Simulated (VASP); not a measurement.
# HfTeS (P3m1) in VASP: a series of runs

Runs on HfTeS. Level: LDA. Tasks: relaxation of cell and atoms, single point.

Program: VASP 6.6.1. These are calculated values, not measurements. Logs are shortened: lines on timing, memory, paths and dates and some standing lists are left out, and cuts for length are marked.

## 1. The cell of the first run

The structure is trigonal, space group P3m1 (No. 156). The conventional cell has a = 3.815 Å, b = 3.815 Å, c = 6.606 Å, α = 90.00°, β = 90.00°, γ = 120.00°. Hf (site symmetry 3m) has 3 S at 2.54 Å and 3 Te at 2.89 Å within 3.4 Å. Within 3.9 Å of Te (site symmetry 3m) lie 3 Hf at 2.89 Å and 6 Te at 3.82 Å and 3 S at 3.84 Å. S (site symmetry 3m) has 3 Hf at 2.54 Å within 3.4 Å.

## 2. Relaxation of cell and atoms, LDA, target pressure 20 GPa, at which the enthalpy is minimised

File INCAR:

```
SYSTEM = HfTeS
ALGO = Normal
EDIFF = 1E-7
EDIFFG = -0.01
ENCUT = 500
GGA = CA
GGA_COMPAT = .False.
IBRION = 2
ISIF = 3
ISMEAR = -1
LASPH = .True.
LCHARG = .False.
LREAL = .False.
LWAVE = .False.
NELM = 120
NELMIN = 4
NSW = 80
PREC = Accurate
PSTRESS = 200.0
SIGMA = 0.05
```

File KPOINTS:

```
k-points
0
Gamma
  6 6 4
  0 0 0
```

File POSCAR:

```
HfTeS
1.0
    3.8153823500      0.0000000000      0.0000000000
   -1.9076911800      3.3042180400      0.0000000000
    0.0000000000      0.0000000000      6.6061161900
Hf Te S
1 1 1
Direct
    0.3333333300      0.6666666700      0.0298615300
    0.0000000000      0.0000000000      0.7474252100
    0.6666666700      0.3333333300      0.2227142600
```

Potentials or basis: VASP PAW LDA potentials, release 64 (Hf_pv, Te, S).

Run with:

```
> cat potpaw_LDA.64/Hf_pv/POTCAR potpaw_LDA.64/Te/POTCAR potpaw_LDA.64/S/POTCAR > POTCAR
> mpirun -np 1 vasp_std > vasp.out
```

OUTCAR:

```text
SYSTEM = HfTeS
   EDIFF = 1E-7
   EDIFFG = -0.01
   ENCUT = 500
   GGA = CA
   IBRION = 2
   ISIF = 3
   ISMEAR = -1
   LASPH = .True.
   LREAL = .False.
   NELM = 120
   NELMIN = 4
   NSW = 80
   PREC = Accurate
   PSTRESS = 200.0

 ion  position               nearest neighbor table
   1  0.333  0.667  0.030-   3 2.54   3 2.54   3 2.54   2 2.89   2 2.89   2 2.89
   2  0.000  0.000  0.747-   1 2.89   1 2.89   1 2.89
   3  0.667  0.333  0.223-   1 2.54   1 2.54   1 2.54

  LATTYP: Found a hexagonal cell.
 ALAT       =     3.8153823500
 C/A-ratio  =     1.7314427714

  Lattice vectors:

 A1 = (   3.8153823500,   0.0000000000,   0.0000000000)
 A2 = (  -1.9076911800,   3.3042180400,   0.0000000000)
 A3 = (   0.0000000000,   0.0000000000,   6.6061161900)

Analysis of symmetry for initial positions (statically):
=====================================================================
 Subroutine PRICEL returns:
 Original cell was already a primitive cell.

 Routine SETGRP: Setting up the symmetry group for a
 hexagonal supercell.

 Subroutine GETGRP returns: Found  6 space group operations
 (whereof  6 operations were pure point group operations)
 out of a pool of 24 trial point group operations.

The static configuration has the point symmetry C_3v.

Analysis of symmetry for dynamics (positions and initial velocities):
=====================================================================
 Subroutine PRICEL returns:
 Original cell was already a primitive cell.

 Routine SETGRP: Setting up the symmetry group for a
 hexagonal supercell.

 Subroutine GETGRP returns: Found  6 space group operations
 (whereof  6 operations were pure point group operations)
 out of a pool of 24 trial point group operations.

The dynamic configuration has the point symmetry C_3v.

 Subroutine INISYM returns: Found  6 space group operations
 (whereof  6 operations are pure point group operations),
 and found     1 'primitive' translations

----------------------------------------------------------------------------------------

                                     Primitive cell

  volume of cell :      83.2824

  direct lattice vectors                    reciprocal lattice vectors
     3.815382350  0.000000000  0.000000000     0.262096930  0.151321733  0.000000000
    -1.907691180  3.304218040  0.000000000     0.000000000  0.302643466  0.000000000
     0.000000000  0.000000000  6.606116190     0.000000000  0.000000000  0.151374873

  length of vectors
     3.815382350  3.815382352  6.606116190     0.302643466  0.302643466  0.151374873

  position of ions in fractional coordinates (direct lattice)
     0.333333330  0.666666670  0.029861530
     0.000000000  0.000000000  0.747425210
     0.666666670  0.333333330  0.222714260

  ion indices of the primitive-cell ions
   primitive index   ion index
                 1           1
                 2           2
                 3           3

----------------------------------------------------------------------------------------

 KPOINTS: k-points

Automatic generation of k-mesh.
 Grid dimensions read from file:
 generate k-points for:    6    6    4

 Generating k-lattice:

  Cartesian coordinates                     Fractional coordinates (reciprocal lattice)
     0.043682822  0.025220289  0.000000000     0.166666667  0.000000000  0.000000000
     0.000000000  0.050440578  0.000000000     0.000000000  0.166666667  0.000000000
     0.000000000  0.000000000  0.037843718     0.000000000  0.000000000  0.250000000

  Length of vectors
     0.050440578  0.050440578  0.037843718

  Shift w.r.t. Gamma in fractional coordinates (k-lattice)
     0.000000000  0.000000000  0.000000000

 Subroutine IBZKPT returns following result:
 ===========================================

 Found     24 irreducible k-points:

 Following reciprocal coordinates:
            Coordinates               Weight
  0.000000  0.000000  0.000000      1.000000
  0.166667  0.000000  0.000000      6.000000
  0.333333  0.000000  0.000000      6.000000
  0.500000 -0.000000  0.000000      3.000000
  0.166667  0.166667  0.000000      6.000000
  0.333333  0.166667  0.000000     12.000000
[... 16 lines left out ...]
  0.333333  0.166667  0.500000     12.000000
  0.333333  0.333333  0.500000      2.000000
   k-points           NKPTS =     24   k-points in BZ     NKDIM =     24   number of bands    NBANDS=     15
   number of dos      NEDOS =    301   number of ions     NIONS =      3
   total plane-waves  NPLWV =  37632
   dimension x,y,z NGX =    28 NGY =   28 NGZ =   48
   dimension x,y,z NGXF=    56 NGYF=   56 NGZF=   96
   ions per type =               1   1   1
   NGX,Y,Z   is equivalent  to a cutoff of  12.20, 12.20, 12.08 a.u.
   NGXF,Y,Z  is equivalent  to a cutoff of  24.40, 24.40, 24.16 a.u.
 SYSTEM =  HfTeS
   PREC   = accura    normal or accurate (medium, high low for compatibility)
   ISTART =      0    job   : 0-new  1-cont  2-samecut
   ICHARG =      2    charge: 1-file 2-atom 10-const
   ISPIN  =      1    spin polarized calculation?
   LNONCOLLINEAR =      F non collinear calculations
   LSORBIT =      F    spin-orbit coupling
   LASPH  =      T    aspherical Exc in radial PAW
   ENCUT  =  500.0 eV  36.75 Ry    6.06 a.u.   6.96  6.96 12.04*2*pi/ulx,y,z
   NELM   =    120;   NELMIN=  4; NELMDL= -5     # of ELM steps
   EDIFF  = 0.1E-06   stopping-criterion for ELM
   LREAL  =      F    real-space projection
   EDIFFG = -.1E-01   stopping-criterion for IOM
   NSW    =     80    number of steps for IOM
   IBRION =      2    ionic relax: 0-MD 1-quasi-New 2-CG
   NFREE  =      1    steps in history (QN), initial steepest desc. (CG)
   ISIF   =      3    stress and relaxation
   ISYM   =      2    0-nonsym 1-usesym 2-fastsym
   POTIM  = 0.5000    time-step for ionic-motion
   TEBEG  =    0.0;   TEEND  =   0.0 temperature during run
   PSTRESS=  200.0 pullay stress
   NELECT =      22.0000    total number of electrons
   NUPDOWN=      -1.0000    fix difference up-down
   EMIN   =  10.00;   EMAX   =-10.00  energy-range for DOS
   EFERMI =   0.00;   METHOD = LEGACY
   ISMEAR =    -1;   SIGMA  =   0.05  broadening in eV -4-tet -1-fermi 0-gaus
   EFERMI_NEDOS =   21; number of points for ismear=-14 and -15
   IALGO  =     38    algorithm
   IMIX   =      4    mixing-type and parameters
     AMIX     =   0.40;   BMIX     =  1.00
     AMIX_MAG =   1.60;   BMIX_MAG =  1.00
  volume/ion in A,a.u.               =      27.76       187.34
  Fermi-wavevector in a.u.,A,eV,Ry     =   1.050424  1.985014 15.012547  1.103391
  Thomas-Fermi vector in A             =   2.185427
   LORBIT       =      0    0 simple, 1 ext, 2 COOP (PROOUT), +10 PAW based schemes
   GGA     = CA    functional components
   LHFCALC =     F    Hartree Fock is set to
   AEXX    =    0.0000 exact exchange contribution
   IVDW    =     0    specifies the selected vdW correction
   LEPSILON=     F    determine dielectric tensor
   LRPA    =     F    only Hartree local field effects (RPA)
 conjugate gradient relaxation of ions
 non-spin polarized calculation
  energy-cutoff  :      500.00
  volume of cell :       83.28
 maximum number of plane-waves:      2134
   NGX = 13   NGY = 13   NGZ = 25

--------------------------------------- Ionic step        1  -------------------------------------------

 number of electron      22.0000001 magnetization

 Free energy of the ion-electron system (eV)
  ---------------------------------------------------
  ext. energy  EPLUGINS =         0.00000000
  ---------------------------------------------------
  free energy    TOTEN  =       -22.66006673 eV

  energy without entropy =      -22.64842196  energy(sigma->0) =      -22.65424434

 E-fermi :   4.4774     XC(G=0):  -9.5475

 val. band max:        4.4478974476   @ k =   0.5000  -0.0000   0.5000
 cond. band min:       4.4855225505   @ k =   0.0000   0.0000   0.5000
 fundamental gap:      0.0376251029
 Fermi energy:         4.4773797271

 k-point     1 :       0.0000    0.0000    0.0000
  band No.  band energies     occupation
      1     -27.1518      2.00000
      2     -27.1212      2.00000
      3     -27.1212      2.00000
      4      -9.2000      2.00000
      5      -7.0115      2.00000
      6      -0.9802      2.00000
      7       0.6926      2.00000
      8       0.6926      2.00000
      9       3.3044      2.00000
     10       4.5740      0.25293
     11       4.5740      0.25293
     12       5.1350      0.00000
     13       5.1350      0.00000
     14       5.7767      0.00000
     15       7.5393      0.00000
[... 448 lines left out ...]
  enthalpy is  TOTEN    =       -12.2639203542 eV   P V=       10.3961463714

--------------------------------------- Ionic step        2  -------------------------------------------

 number of electron      21.9999999 magnetization

 E-fermi :  12.2747     XC(G=0): -12.6577

 val. band max:       12.0706250481   @ k =   0.3333   0.0000   0.5000
 cond. band min:      12.2950956908   @ k =   0.5000  -0.0000   0.5000
 fundamental gap:      0.2244706427
 Fermi energy:        12.2746908706

 k-point     1 :       0.0000    0.0000    0.0000
  band No.  band energies     occupation
      1     -18.5024      2.00000
      2     -17.4812      2.00000
      3     -17.4812      2.00000
      4      -5.0011      2.00000
      5      -0.3927      2.00000
      6       2.9855      2.00000
      7       6.4583      2.00000
      8       6.4583      2.00000
      9      11.0391      2.00000
     10      12.6928      0.00047
     11      12.6928      0.00047
     12      14.0075      0.00000
     13      14.9887      0.00000
     14      14.9887      0.00000
     15      17.8426      0.00000
[... 481 lines left out ...]
  FREE ENERGIE OF THE ION-ELECTRON SYSTEM (eV)
  ---------------------------------------------------
  free  energy   TOTEN  =       -22.3191790866 eV

  energy  without entropy=      -22.3109774876  energy(sigma->0) =      -22.31507829

  enthalpy is  TOTEN    =       -13.7014126653 eV   P V=        8.6177664213

[... ionic steps 4 to 17 ...]

--------------------------------------- Ionic step       18  -------------------------------------------

 number of electron      22.0000001 magnetization

------------------------ aborting loop because EDIFF is reached ----------------------------------------

  FORCE on cell =-STRESS in cart. coord.  units (eV):
  Direction    XX          YY          ZZ          XY          YZ          ZX
  --------------------------------------------------------------------------------------
  -------------------------------------------------------------------------------------
  Total        6.9547323      6.9547323      6.9889601     -0.0000000      0.0000000      0.0000000
  in kB      199.9076835    199.9076834    200.8915328     -0.0000013      0.0000000      0.0000000
  external PRESSURE =       0.2356332 kB  Pullay stress =     200.0000000 kB
[... 63 lines left out ...]
  enthalpy is  TOTEN    =       -15.0072358654 eV   P V=        6.9577518152

--------------------------------------- Ionic step       20  -------------------------------------------

 number of electron      22.0000001 magnetization

 Free energy of the ion-electron system (eV)
  ---------------------------------------------------
  ext. energy  EPLUGINS =         0.00000000
  ---------------------------------------------------
  free energy    TOTEN  =       -21.96822744 eV

  energy without entropy =      -21.95447029  energy(sigma->0) =      -21.96134886

 E-fermi :   8.7135     XC(G=0): -11.6039

 val. band max:        8.7018994991   @ k =   0.5000  -0.0000   0.5000
 cond. band min:       8.7460621004   @ k =   0.3333   0.0000   0.5000
 fundamental gap:      0.0441626014
 Fermi energy:         8.7135071646

 k-point     1 :       0.0000    0.0000    0.0000
  band No.  band energies     occupation
      1     -21.8077      2.00000
      2     -21.5484      2.00000
      3     -21.5484      2.00000
      4      -6.5075      2.00000
      5      -3.2892      2.00000
      6       1.1883      2.00000
      7       5.6891      2.00000
      8       5.6891      2.00000
      9       8.6090      1.77994
     10       9.7007      0.00000
     11      10.0179      0.00000
     12      10.0179      0.00000
     13      10.5903      0.00000
     14      10.5903      0.00000
     15      12.7858      0.00000
[... 442 lines left out ...]
  FREE ENERGIE OF THE ION-ELECTRON SYSTEM (eV)
  ---------------------------------------------------
  free  energy   TOTEN  =       -21.9682274350 eV

  energy  without entropy=      -21.9544702857  energy(sigma->0) =      -21.96134886

  enthalpy is  TOTEN    =       -15.0072462391 eV   P V=        6.9609811960

 reached required accuracy - stopping structural energy minimisation
```

It took 4.9 min on 1 thread of Intel Xeon (Emerald Rapids), shared host; peak memory 0.2 GiB.

Results:

```
Free energy                                                : -21.9682 eV
Relaxed volume                                             : 18.59 Å³/atom
Relaxed cell                                               : a = 3.360 Å, b = 3.360 Å, c = 5.705 Å, α = 90.00°, β = 90.00°, γ = 120.00°
Space group after relaxing (to 0.1 Å)                      : P3m1 (No. 156)
Energy change on relaxing (the run minimises the enthalpy) : +230.6 meV/atom
Ionic steps                                                : 20
Pressure after relaxing                                    : 20.0 GPa
Largest force after relaxing                               : 0.005 eV/Å
Band gap on the k mesh                                     : zero (bands 11 and 12 overlap by 1.59 eV)
```

Forces on the atoms (eV/Å):
```
Hf   0.000  0.000 -0.005
Te   0.000  0.000  0.004
S    0.000  0.000  0.001
```

The path:
```csv
step,energy change (eV),largest force (eV/Å),pressure (GPa),volume (Å³)
1,0.0000,0.3032,-4.01,83.28
2,12.0386,16.7728,174.94,42.52
3,0.3409,2.6122,14.63,69.04
4,0.5025,3.0242,18.01,67.46
5,0.5969,3.2432,19.85,66.67
6,0.5027,2.4726,20.08,62.53
7,0.9025,2.7516,23.97,55.63
8,0.8130,2.0310,11.47,56.44
9,0.7012,0.8034,17.13,56.01
10,0.9715,0.4780,25.27,53.80
11,0.8218,0.1754,21.28,54.81
12,0.7365,0.2510,19.73,55.44
13,0.7326,0.2612,19.66,55.47
14,0.7171,0.0934,20.29,55.56
15,0.7144,0.0581,20.44,55.59
16,0.6709,0.0678,19.44,55.94
17,0.6944,0.0206,19.98,55.74
18,0.6949,0.0072,20.02,55.74
19,0.6951,0.0118,20.04,55.74
20,0.6918,0.0047,19.96,55.76
```

Final structure:
```
Hf Te S
1.0
     3.35970    0.00000    0.00000
    -1.67985    2.90959    0.00000
     0.00000    0.00000    5.70452
Hf Te S
1 1 1
Direct
  0.33333 0.66667 0.02919
  0.00000 0.00000 0.68515
  0.66667 0.33333 0.28566
```

Caveat: the cell is relaxed towards a set pressure, so the run minimises the enthalpy, not the energy; the volume moved by over 15 % at a fixed basis, so the end points are rough; spin-orbit coupling is left out, which moves the levels of the heavy elements.

## 3. Single point, LDA

This run uses another cell than the first one, of 24.34 Å³/atom.

File INCAR:

```
SYSTEM = HfTeS
ALGO = Normal
EDIFF = 1E-6
ENCUT = 500
GGA = CA
GGA_COMPAT = .False.
ISIF = 2
ISMEAR = -1
LASPH = .True.
LCHARG = .False.
LREAL = .False.
LWAVE = .False.
NBANDS = 18
NELM = 120
PREC = Accurate
SIGMA = 0.05
```

KPOINTS is that of step 2.

File POSCAR:

```
HfTeS
1.0
    3.6826947710      0.0000000028      0.0000000000
   -1.8413473879      3.1893072247      0.0000000000
    0.0000000000      0.0000000000      6.2160031675
Hf Te S
1 1 1
Direct
    0.3333333333      0.6666666667      0.0315087987
    0.0000000000      0.0000000000      0.7255339946
    0.6666666667      0.3333333333      0.2429582067
```

Potentials or basis: VASP PAW LDA potentials, release 64 (Hf_pv, Te, S).

Run with:

```
> cat potpaw_LDA.64/Hf_pv/POTCAR potpaw_LDA.64/Te/POTCAR potpaw_LDA.64/S/POTCAR > POTCAR
> mpirun -np 1 vasp_std > vasp.out
```

It took 24 s on 1 thread of Intel Xeon 8481C, shared host; peak memory 0.18 GiB.

It converged, with:

| Quantity | Value |
| --- | --- |
| Free energy | -22.7751 eV |
| Pressure | 0.0 GPa |
| Largest force | 0.044 eV/Å |
| Band gap on the k mesh | zero (bands 11 and 12 overlap by 0.67 eV) |

Forces on the atoms (eV/Å):
```
Hf   0.000  0.000  0.044
Te   0.000  0.000 -0.023
S    0.000  0.000 -0.020
```

Levels at points of the mesh, in eV from the Fermi level:
| k point | band 7 | band 8 | band 9 | band 10 | band 11 | band 12 | band 13 | band 14 | band 15 | band 16 |
| --- | --- | --- | --- | --- | --- | --- | --- | --- | --- | --- |
| (0.00, 0.00, 0.00) | -3.63 | -3.63 | -0.81 | 0.54 | 0.54 | 0.91 | 0.91 | 1.33 | 3.53 | 4.27 |
| (0.50, 0.00, 0.00) | -4.05 | -3.70 | -3.50 | -2.67 | -1.19 | 0.07 | 2.88 | 2.95 | 3.79 | 5.11 |
| (0.00, 0.00, 0.50) | -3.60 | -3.60 | -3.11 | 0.34 | 0.34 | 0.87 | 0.87 | 1.81 | 4.59 | 4.87 |
| (0.50, 0.00, 0.50) | -4.75 | -3.60 | -3.33 | -1.66 | -0.92 | -0.13 | 2.82 | 2.90 | 3.67 | 4.38 |

Caveat: spin-orbit coupling is left out, which moves the levels of the heavy elements.

The gap in the log of VASP goes by the Fermi energy; the results here count the filled bands.